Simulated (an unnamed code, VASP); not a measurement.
## Zr3NbTe2: VASP beside the unnamed code

```
Zr Nb Te
1.0
     4.89479    0.00000    0.00000
    -2.44739    4.23901    0.00000
     0.00000    0.00000   10.83518
Zr Nb Te
3 1 2
Cartesian
  0.0000 2.8260 5.4176
  2.4474 1.4130 5.4176
  0.0000 0.0000 0.0000
  0.0000 0.0000 5.4176
  0.0000 0.0000 8.1547
  0.0000 0.0000 2.6805
```

Alike in both runs: functional PBE; k mesh 6 × 6 × 2; occupations gaussian, width 0.1 eV; no spin polarisation.

The unnamed code relaxed the structure, and its values are those at the end. VASP's run is a single point on that final structure, the one shown.

|  | VASP | unnamed code |
| --- | --- | --- |
| version | VASP 6.6.1 | unnamed code |
| potentials or method | VASP PAW PBE potentials, release 64 (Zr_sv, Nb_sv, Te) | scalar-relativistic, plane waves, PAW |
| plane-wave cutoff (eV) | 520 | 420 |
| valence electrons in the cell | 61 | 81 |

The unnamed code gave:

```
gap on the k mesh at the Fermi level (eV) : none
pressure (GPa)                            : 0.3
rms of the force components (eV/Å)        : 0.004
```

Question: What did VASP give for the same quantities?

Answer: gap on the k mesh at the Fermi level (eV): none; pressure (GPa): 0.3; rms of the force components (eV/Å): 0.007.

A gap of «none» marks a metal or a gap that the smearing closes. VASP's potentials hold 61 valence electrons a cell and the unnamed code's 81, so a difference there can come from the potentials and not from the codes.

Spin-orbit coupling is off throughout.

Run times:

- unnamed code: 46 s of wall time on 1 thread of an Intel Xeon 6975P-C (Granite Rapids), started by `dft run input.yaml --threads 1 --pin off --max-ram 2560MiB --backend cpu --events-out ev --progress --plain --runs-dir out`.

Each time is that of a single run on a host shared with other jobs, which can slow it. The unnamed code's time covers its whole relaxation, of 10 steps. The unnamed code was a development build.
